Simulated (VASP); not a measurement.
Ni: single point with revPBE

The system is Ni.

```
CELL_PARAMETERS angstrom
2.43129 0.00000 0.00000
-1.21564 2.10556 0.00000
0.00000 0.00000 3.99692
ATOMIC_POSITIONS crystal
Ni 0.33333 0.66667 0.25000
Ni 0.66667 0.33333 0.75000
```

This cell differs from its parent crystal: volume scaled by 0.92.

```yaml
Program: VASP 6.6.1
Task: single point
Functional: revPBE
Potentials_or_basis: VASP PAW PBE potentials, release 64 (Ni)
Cutoff: 520 eV
k_mesh: 16 × 16 × 9
Occupations: fermi-dirac, width 0.1 eV
Spin: no spin polarisation
```

```yaml
Pressure: 19.0 GPa
Band_gap_on_the_k_mesh: zero (band 10 reaches 10.35 eV, above the bottom of band 11 at 9.81 eV)
```

Levels at points of the mesh, in eV from the Fermi level:
| k point | band 7 | band 8 | band 9 | band 10 | band 11 | band 12 | band 13 | band 14 |
| --- | --- | --- | --- | --- | --- | --- | --- | --- |
| (0.00, 0.00, 0.00) | -1.68 | -1.22 | -1.22 | -0.37 | -0.18 | -0.18 | 6.40 | 23.22 |
| (0.50, 0.00, 0.00) | -1.65 | -0.04 | 0.02 | 0.10 | 1.65 | 3.63 | 9.93 | 10.57 |

Run time: 30 s on 1 thread of AMD EPYC 9R45 (Zen 5), with other jobs on the host, peak memory 0.12 GiB.

Caveat: the PAW data sets were made with another functional, which shifts forces and pressure a little; the run has no spin polarisation. Spin polarisation is off, so any magnetic state and its effect on volume and gap are missing.
